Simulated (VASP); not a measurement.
# MnS (Browneite) (F-43m) in VASP: further runs, part 2 of 2

VASP 6.6.1. Earlier steps stand in the parts before.

## Step 6: Single point, PBE (volume scaled by 1.040)

INCAR reads:

```
  PREC = Accurate
  ENCUT = 520
  EDIFF = 1E-7
  ISMEAR = 0
  SIGMA = 0.05
  LREAL = F
  LASPH = T
  NELM = 80
  ALGO = Normal
  ISIF = 2
  LWAVE = F
  LCHARG = F
  GGA = PE
  NBANDS = 16
```

KPOINTS reads:

```
regular mesh
0
Gamma
  10 10 10
```

POSCAR reads:

```
MnS
1.0
    0.0000000000      2.5215036721      2.5215036721
    2.5215036721      0.0000000000      2.5215036721
    2.5215036721      2.5215036721      0.0000000000
Mn S
1 1
Direct
    0.0000000000      0.0000000000      0.0000000000
    0.2500000000      0.2500000000      0.2500000000
```

Potentials or basis: VASP PAW PBE potentials, release 64 (Mn_pv, S).

The run is started by

```
cat potpaw_PBE.64/Mn_pv/POTCAR potpaw_PBE.64/S/POTCAR > POTCAR
mpirun -np 1 vasp_std > vasp.out
```

OUTCAR:

```text
PREC = Accurate
   ENCUT = 520
   EDIFF = 1E-7
   ISMEAR = 0
   LREAL = F
   LASPH = T
   NELM = 80
   ISIF = 2
   GGA = PE

 ion  position               nearest neighbor table
   1  0.000  0.000  0.000-   2 2.18   2 2.18   2 2.18   2 2.18
   2  0.250  0.250  0.250-   1 2.18   1 2.18   1 2.18   1 2.18

  LATTYP: Found a face centered cubic cell.
 ALAT       =     5.0430073442

  Lattice vectors:

 A1 = (   0.0000000000,   2.5215036721,   2.5215036721)
 A2 = (   2.5215036721,   0.0000000000,   2.5215036721)
 A3 = (   2.5215036721,   2.5215036721,   0.0000000000)

Analysis of symmetry for initial positions (statically):
=====================================================================
 Subroutine PRICEL returns:
 Original cell was already a primitive cell.

 Routine SETGRP: Setting up the symmetry group for a
 face centered cubic supercell.

 Subroutine GETGRP returns: Found 24 space group operations
 (whereof 24 operations were pure point group operations)
 out of a pool of 48 trial point group operations.

The static configuration has the point symmetry T_d .

Analysis of symmetry for dynamics (positions and initial velocities):
=====================================================================
 Subroutine PRICEL returns:
 Original cell was already a primitive cell.

 Routine SETGRP: Setting up the symmetry group for a
 face centered cubic supercell.

 Subroutine GETGRP returns: Found 24 space group operations
 (whereof 24 operations were pure point group operations)
 out of a pool of 48 trial point group operations.

The dynamic configuration has the point symmetry T_d .

 Subroutine INISYM returns: Found 24 space group operations
 (whereof 24 operations are pure point group operations),
 and found     1 'primitive' translations

----------------------------------------------------------------------------------------

                                     Primitive cell

  volume of cell :      32.0633

  direct lattice vectors                    reciprocal lattice vectors
     0.000000000  2.521503672  2.521503672    -0.198294377  0.198294377  0.198294377
     2.521503672  0.000000000  2.521503672     0.198294377 -0.198294377  0.198294377
     2.521503672  2.521503672  0.000000000     0.198294377  0.198294377 -0.198294377

  length of vectors
     3.565944691  3.565944691  3.565944691     0.343455936  0.343455936  0.343455936

  position of ions in fractional coordinates (direct lattice)
     0.000000000  0.000000000  0.000000000
     0.250000000  0.250000000  0.250000000

  ion indices of the primitive-cell ions
   primitive index   ion index
                 1           1
                 2           2

----------------------------------------------------------------------------------------

 KPOINTS: regular mesh

Automatic generation of k-mesh.
 Grid dimensions read from file:
 generate k-points for:   10   10   10

 Generating k-lattice:

  Cartesian coordinates                     Fractional coordinates (reciprocal lattice)
    -0.019829438  0.019829438  0.019829438     0.100000000  0.000000000  0.000000000
     0.019829438 -0.019829438  0.019829438     0.000000000  0.100000000  0.000000000
     0.019829438  0.019829438 -0.019829438     0.000000000  0.000000000  0.100000000

  Length of vectors
     0.034345594  0.034345594  0.034345594

  Shift w.r.t. Gamma in fractional coordinates (k-lattice)
     0.000000000  0.000000000  0.000000000

 Subroutine IBZKPT returns following result:
 ===========================================

 Found     47 irreducible k-points:

 Following reciprocal coordinates:
            Coordinates               Weight
  0.000000  0.000000  0.000000      1.000000
  0.100000  0.000000  0.000000      8.000000
  0.200000  0.000000  0.000000      8.000000
  0.300000  0.000000  0.000000      8.000000
  0.400000  0.000000  0.000000      8.000000
  0.500000  0.000000  0.000000      4.000000
[... 16 lines left out ...]
  0.300000  0.300000  0.000000      6.000000
  0.400000  0.300000  0.000000     24.000000
 [... further k-points ...]
   k-points           NKPTS =     47   k-points in BZ     NKDIM =     47   number of bands    NBANDS=     16
   number of dos      NEDOS =    301   number of ions     NIONS =      2
   total plane-waves  NPLWV =  21952
   dimension x,y,z NGX =    28 NGY =   28 NGZ =   28
   dimension x,y,z NGXF=    56 NGYF=   56 NGZF=   56
   ions per type =               1   1
   NGX,Y,Z   is equivalent  to a cutoff of  13.05, 13.05, 13.05 a.u.
   NGXF,Y,Z  is equivalent  to a cutoff of  26.11, 26.11, 26.11 a.u.
 SYSTEM =  unknown system
   PREC   = accura    normal or accurate (medium, high low for compatibility)
   ISTART =      0    job   : 0-new  1-cont  2-samecut
   ICHARG =      2    charge: 1-file 2-atom 10-const
   ISPIN  =      1    spin polarized calculation?
   LNONCOLLINEAR =      F non collinear calculations
   LSORBIT =      F    spin-orbit coupling
   LASPH  =      T    aspherical Exc in radial PAW
   ENCUT  =  520.0 eV  38.22 Ry    6.18 a.u.   6.63  6.63  6.63*2*pi/ulx,y,z
   NELM   =     80;   NELMIN=  2; NELMDL= -5     # of ELM steps
   EDIFF  = 0.1E-06   stopping-criterion for ELM
   LREAL  =      F    real-space projection
   EDIFFG = 0.1E-05   stopping-criterion for IOM
   NSW    =      0    number of steps for IOM
   IBRION =     -1    ionic relax: 0-MD 1-quasi-New 2-CG
   NFREE  =      0    steps in history (QN), initial steepest desc. (CG)
   ISIF   =      2    stress and relaxation
   ISYM   =      2    0-nonsym 1-usesym 2-fastsym
   POTIM  = 0.5000    time-step for ionic-motion
   TEBEG  =    0.0;   TEEND  =   0.0 temperature during run
   PSTRESS=    0.0 pullay stress
   NELECT =      19.0000    total number of electrons
   NUPDOWN=      -1.0000    fix difference up-down
   EMIN   =  10.00;   EMAX   =-10.00  energy-range for DOS
   EFERMI =   0.00;   METHOD = LEGACY
   ISMEAR =     0;   SIGMA  =   0.05  broadening in eV -4-tet -1-fermi 0-gaus
   EFERMI_NEDOS =   21; number of points for ismear=-14 and -15
   IALGO  =     38    algorithm
   IMIX   =      4    mixing-type and parameters
     AMIX     =   0.40;   BMIX     =  1.00
     AMIX_MAG =   1.60;   BMIX_MAG =  1.00
  volume/ion in A,a.u.               =      16.03       108.19
  Fermi-wavevector in a.u.,A,eV,Ry     =   1.375065  2.598495 25.725931  1.890803
  Thomas-Fermi vector in A             =   2.500434
   LORBIT       =      0    0 simple, 1 ext, 2 COOP (PROOUT), +10 PAW based schemes
   GGA     = PE    functional components
   LHFCALC =     F    Hartree Fock is set to
   AEXX    =    0.0000 exact exchange contribution
   IVDW    =     0    specifies the selected vdW correction
   LEPSILON=     F    determine dielectric tensor
   LRPA    =     F    only Hartree local field effects (RPA)
 non-spin polarized calculation
 Gauss-broadening in eV      SIGMA  =   0.05
  energy-cutoff  :      520.00
  volume of cell :       32.06
 maximum number of plane-waves:       889
   NGX = 13   NGY = 13   NGZ = 13

 number of electron      19.0000013 magnetization

 Free energy of the ion-electron system (eV)
  ---------------------------------------------------
  ext. energy  EPLUGINS =         0.00000000
  ---------------------------------------------------
  free energy    TOTEN  =       -13.66118868 eV

  energy without entropy =      -13.65648828  energy(sigma->0) =      -13.65883848

 E-fermi :   6.7555     XC(G=0): -10.9461

 val. band max:        6.7462391135   @ k =  -0.4000   0.4000   0.2000
 cond. band min:       6.7593147612   @ k =   0.5000   0.3000   0.1000
 fundamental gap:      0.0130756477
 Fermi energy:         6.7554977719

 k-point     1 :       0.0000    0.0000    0.0000
  band No.  band energies     occupation
      1     -40.9045      2.00000
      2     -40.9045      2.00000
      3     -40.9045      2.00000
      4      -8.2165      2.00000
      5       2.2964      2.00000
      6       2.2964      2.00000
[... 8 lines left out ...]
     15      14.5314      0.00000
     16      14.5314      0.00000

 k-point     2 :       0.1000    0.0000    0.0000
  band No.  band energies     occupation
      1     -40.9064      2.00000
      2     -40.9048      2.00000
      3     -40.9048      2.00000
      4      -8.1218      2.00000
      5       2.0961      2.00000
      6       2.3276      2.00000
[... 8 lines left out ...]
     15      14.7417      0.00000
     16      14.7417      0.00000
[... 387 lines left out ...]
      5       0.9257      2.00000
      6       2.5907      2.00000
[... 8 lines left out ...]
     15      17.3801      0.00000
     16      17.7157      0.00000

 k-point    24 :       0.4000    0.3000    0.0000
  band No.  band energies     occupation
      1     -40.9201      2.00000
      2     -40.9108      2.00000
      3     -40.9102      2.00000
      4      -7.0260      2.00000
      5       0.7282      2.00000
      6       2.5626      2.00000
[... 8 lines left out ...]
     15      17.2688      0.00000
     16      17.9865      0.00000

 [... further k-points ...]
[... 5 lines left out ...]
  --------------------------------------------------------------------------------------
  -------------------------------------------------------------------------------------
  Total       -0.9231475     -0.9231475     -0.9231475      0.0000000      0.0000000      0.0000000
  in kB      -46.1288772    -46.1288772    -46.1288772      0.0000000      0.0000000      0.0000000
  external PRESSURE =     -46.1288772 kB  Pullay stress =       0.0000000 kB

 VOLUME and BASIS-vectors are now :
 -----------------------------------------------------------------------------
  energy-cutoff  :      520.00
  volume of cell :       32.06
      direct lattice vectors                 reciprocal lattice vectors
     0.000000000  2.521503672  2.521503672    -0.198294377  0.198294377  0.198294377
     2.521503672  0.000000000  2.521503672     0.198294377 -0.198294377  0.198294377
     2.521503672  2.521503672  0.000000000     0.198294377  0.198294377 -0.198294377

 POSITION                                       TOTAL-FORCE (eV/Angst)
 -----------------------------------------------------------------------------------
      0.00000      0.00000      0.00000         0.000000      0.000000      0.000000
      1.26075      1.26075      1.26075        -0.000000     -0.000000     -0.000000
 -----------------------------------------------------------------------------------
    total drift:                                0.000001      0.000001      0.000001

  FREE ENERGIE OF THE ION-ELECTRON SYSTEM (eV)
  ---------------------------------------------------
  free  energy   TOTEN  =       -13.6611886783 eV

  energy  without entropy=      -13.6564882768  energy(sigma->0) =      -13.65883848
```

OSZICAR:

```text
N       E                     dE             d eps       ncg     rms          rms(c)
DAV:   1     0.148601674173E+03    0.14860E+03   -0.10672E+04  1504   0.123E+03
DAV:   2    -0.882723571301E+01   -0.15743E+03   -0.15217E+03  1720   0.334E+02
DAV:   3    -0.151584025142E+02   -0.63312E+01   -0.62913E+01  1824   0.740E+01
DAV:   4    -0.152338340529E+02   -0.75432E-01   -0.75423E-01  1752   0.847E+00
DAV:   5    -0.152353467979E+02   -0.15127E-02   -0.15127E-02  1776   0.121E+00    0.147E+01
DAV:   6    -0.157337001008E+02   -0.49835E+00   -0.21712E+01  1528   0.555E+01    0.139E+01
DAV:   7    -0.136811972222E+02    0.20525E+01   -0.86539E+00  1504   0.384E+01    0.474E+00
DAV:   8    -0.136605318930E+02    0.20665E-01   -0.26047E-01  1520   0.526E+00    0.726E-01
DAV:   9    -0.136611279169E+02   -0.59602E-03   -0.19810E-02  1648   0.132E+00    0.267E-01
DAV:  10    -0.136611683507E+02   -0.40434E-04   -0.57778E-04  1960   0.221E-01    0.180E-01
DAV:  11    -0.136611942458E+02   -0.25895E-04   -0.19313E-04  1632   0.131E-01    0.488E-02
DAV:  12    -0.136611889117E+02    0.53341E-05   -0.59710E-05  1736   0.993E-02    0.210E-02
DAV:  13    -0.136611882476E+02    0.66404E-06   -0.77898E-06  1624   0.307E-02    0.636E-03
DAV:  14    -0.136611888982E+02   -0.65058E-06   -0.81238E-07  1656   0.929E-03    0.403E-03
DAV:  15    -0.136611886959E+02    0.20234E-06   -0.42660E-07  1608   0.847E-03    0.993E-04
DAV:  16    -0.136611886783E+02    0.17573E-07   -0.13882E-08   800   0.117E-03
   1 F= -.13661189E+02 E0= -.13658838E+02  d E =-.470040E-02
```

Run time: 74 s. Hardware: 1 thread of AMD EPYC 7R13, shared host; peak memory 0.14 GiB.

What came out:

- Free energy: -13.6612 eV
- Pressure: -4.6 GPa

Levels at points of the mesh, in eV from the Fermi level:
| k point | band 7 | band 8 | band 9 | band 10 | band 11 | band 12 |
| --- | --- | --- | --- | --- | --- | --- |
| (0.00, 0.00, 0.00) | -4.46 | -0.65 | -0.65 | 3.42 | 3.42 | 3.42 |
| (0.50, 0.00, 0.00) | -4.20 | -0.42 | -0.42 | -0.24 | 1.81 | 1.81 |
| (0.50, 0.50, 0.00) | -3.92 | -1.47 | -0.15 | -0.05 | 0.30 | 0.30 |

Caveat: the run has no spin polarisation; semilocal functionals often make such compounds metallic where correlation or magnetic order opens a gap, which also shifts bond lengths. Spin polarisation is off, so any magnetic state and its effect on volume and gap are missing.

## Step 7: Summary

| cell | gap on the mesh (eV) | pressure (GPa) |
| --- | --- | --- |
| a = 3.472 Å, angles 60.0°, 2 atoms | none | 6.3 |
| a = 3.496 Å, angles 60.0°, 2 atoms | none | 3.1 |
| a = 3.520 Å, angles 60.0°, 2 atoms | none | 0.2 |
| a = 3.543 Å, angles 60.0°, 2 atoms | none | -2.3 |
| a = 3.566 Å, angles 60.0°, 2 atoms | none | -4.6 |

Alike in all rows: task single point; level PBE; potentials or basis VASP PAW PBE potentials, release 64 (Mn_pv, S); no spin polarisation; k mesh 10 × 10 × 10; cutoff (eV) 520; smearing gaussian 0.05 eV.

Caveats: the run has no spin polarisation; semilocal functionals often make such compounds metallic where correlation or magnetic order opens a gap, which also shifts bond lengths.

Absolute energies hang on the potentials; compare differences alone.
